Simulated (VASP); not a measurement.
Write the native input for VASP 6.6.1 that does the following.

| Item | Value |
| --- | --- |
| Task | relaxation of cell and atoms |
| Functional | PBE |
| Potentials or basis | VASP PAW PBE potentials, release 64 (Sm_3, W_sv), 4f in core |
| Cutoff | 500 eV |
| k mesh | 6 × 6 × 6 |
| Occupations | gaussian, width 0.1 eV |
| Spin | no spin polarisation |
| Dipole correction | no |
| Further INCAR settings | ALGO = Normal; EDIFF = 1e-07; IBRION = 2; EDIFFG = -0.04; NSW = 90; ISIF = 3 |

The structure of SmW2 lies in POSCAR:

```
SmW2
1.0
    0.0000000000      3.0823114200      3.0823114200
    3.0823114200      0.0000000000      3.0823114200
    3.0823114200      3.0823114200      0.0000000000
Sm W
1 2
Direct
    0.0000000000      0.0000000000      0.0000000000
    0.2500000000      0.2500000000      0.2500000000
    0.7500000000      0.7500000000      0.7500000000
```

The cell was generated, and may not be a known phase.

The input as run:

INCAR

```
ALGO = Normal
EDIFF = 1E-7
EDIFFG = -0.04
ENCUT = 500
GGA = PE
GGA_COMPAT = F
IBRION = 2
ISIF = 3
ISMEAR = 0
LASPH = T
LCHARG = F
LMAXMIX = 6
LREAL = F
LWAVE = F
NELM = 200
NELMIN = 4
NSW = 90
PREC = Accurate
SIGMA = 0.1
```

KPOINTS

```
k-points
0
Gamma
  6 6 6
```

Potentials or basis: VASP PAW PBE potentials, release 64 (Sm_3, W_sv), 4f in core.

Launch:

```bash
$ cat potpaw_PBE.64/Sm_3/POTCAR potpaw_PBE.64/W_sv/POTCAR > POTCAR
$ mpirun -np 1 vasp_std > vasp.out
```

Results of the run:

```
Relaxed volume                        : 22.69 Å³/atom
Relaxed cell                          : a = 4.583 Å, b = 4.583 Å, c = 4.583 Å, α = 60.00°, β = 60.00°, γ = 60.00°
Space group after relaxing (to 0.1 Å) : Fm-3m (No. 225)
Energy gained by relaxing             : 168.3 meV/atom
Ionic steps                           : 4
Pressure after relaxing               : -0.1 GPa
Band gap on the k mesh                : zero (an odd number of electrons rules out a gap without spin polarisation)
```

Caveat: the volume moved by over 15 % at a fixed basis, so the end points are rough; spin-orbit coupling is left out, which moves the levels of the heavy elements; the 4f electrons are frozen in the core, so they carry no moment and show no levels.

Wall time 120 s on 1 thread of Intel Xeon 8259CL (shared host), peak memory 0.2 GiB.
